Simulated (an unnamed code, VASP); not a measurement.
## SiC12 in VASP and in the unnamed code

Contents of INCAR:

```
PREC = Accurate
ENCUT = 520
EDIFF = 1E-7
ISMEAR = 0
SIGMA = 0.05
LREAL = False
LASPH = True
NELM = 150
ALGO = Normal
ISIF = 2
LWAVE = False
LCHARG = False
ISPIN = 2
MAGMOM = 0 0 0 0 0 0 0 0 0 0 0 0 2
LORBIT = 11
LDIPOL = True
IDIPOL = 3
DIPOL = 0.5 0.5 0.309
GGA = PE
IVDW = 12
NBANDS = 42
KPAR = 4
```

File KPOINTS:

```
regular mesh
0
Gamma
  6 8 1
```

File POSCAR:

```
SiC12
1.0
    4.9311586499      0.0000000000      0.0000000000
   -1.2327896625      3.3947778379      0.0000000000
    0.0000000000      0.0000000000     22.3359273566
C Si
12 1
Direct
    0.2500000000      0.0000000000      0.1790836770
    0.7500000000      0.0000000000      0.1790836770
    0.0000000000      0.0000000000      0.2109204464
    0.5000000000      0.0000000000      0.2109204464
    0.0000000000      0.0000000000      0.2746309355
    0.5000000000      0.0000000000      0.2746309355
    0.2500000000      0.0000000000      0.3057016522
    0.7500000000      0.0000000000      0.3057016522
    0.2500000000      0.0000000000      0.3723849422
    0.7500000000      0.0000000000      0.3723849422
    0.0000000000      0.0000000000      0.4000696821
    0.5000000000      0.0000000000      0.4000696821
    0.0000000000      0.1250000000      0.5254282560
```

Input for the unnamed code:

```yaml
crystal:
  lattice:
    - [4.9311586499, 0.0, 0.0]
    - [-1.2327896625, 3.3947778379, 0.0]
    - [0.0, 0.0, 22.3359273566]
  atoms:
    - { symbol: C, position: [0.25, 0.0, 0.179083677] }
    - { symbol: C, position: [0.75, 0.0, 0.179083677] }
    - { symbol: C, position: [0.0, 0.0, 0.2109204464] }
    - { symbol: C, position: [0.5, 0.0, 0.2109204464] }
    - { symbol: C, position: [0.0, 0.0, 0.2746309355] }
    - { symbol: C, position: [0.5, 0.0, 0.2746309355] }
    - { symbol: C, position: [0.25, 0.0, 0.3057016522] }
    - { symbol: C, position: [0.75, 0.0, 0.3057016522] }
    - { symbol: C, position: [0.25, 0.0, 0.3723849422] }
    - { symbol: C, position: [0.75, 0.0, 0.3723849422] }
    - { symbol: C, position: [0.0, 0.0, 0.4000696821] }
    - { symbol: C, position: [0.5, 0.0, 0.4000696821] }
    - { symbol: Si, position: [0.0, 0.125, 0.525428256], spin: 2.0 }
basis:
  ecutwfc: 420
kpoints:
  mp_grid: { grid: [6, 8, 1] }
hamiltonian:
  xc: pbe
  pseudopotentials: { kind: paw, paw: { folder: soft_1 } }
  dispersion: d3bj
scf:
  occupations: { method: gaussian, width: 0.05 }
output:
  forces: true
  eigenvalues: true
  populations: true
magnetization:
  spin_polarized: true
efield:
  axis: 3
  dipole_correction: true
  ramp_width: 0.04
```

Alike in both runs: task single point; functional PBE; dispersion D3(BJ); k mesh 6 × 8 × 1; occupations gaussian, width 0.05 eV; collinear spin.

```csv
,VASP,unnamed code
version,VASP 6.6.1,unnamed code
potentials or method,"VASP PAW PBE potentials, release 64 (C, Si)","scalar-relativistic, plane waves, PAW"
plane-wave cutoff (eV),520,420
valence electrons in the cell,52,52
```

```tsv
	VASP	unnamed code	unnamed code less VASP
gap on the k mesh at the Fermi level (eV)	none	none	-
rms of the force components (eV/Å)	1.174	1.259	+0.0845
net moment per atom (μB)	0.11	0.01	-0.097
size of the moment on the site where the two differ most (μB)	0.03	0.31	+0.281
```

Site moments also hang on the region over which each program counts them. Atom by atom the forces differ by 0.340 eV/Å (rms over components). A gap of «none» marks a metal or a gap that the smearing closes. The unnamed code's warnings: seeded moment not kept.

Cost of the runs:

- unnamed code: 114 s of wall time on 2 threads of an Intel Xeon Platinum 8488C (Sapphire Rapids), started by `dft run input.yaml --threads 2 --pin off --max-ram 6144MiB --backend cpu --events-out ev --progress --plain --runs-dir out`.

Each run was timed once on a shared host, so it is rough. A run may also have computed things that aren't shown. The unnamed code was a development build.
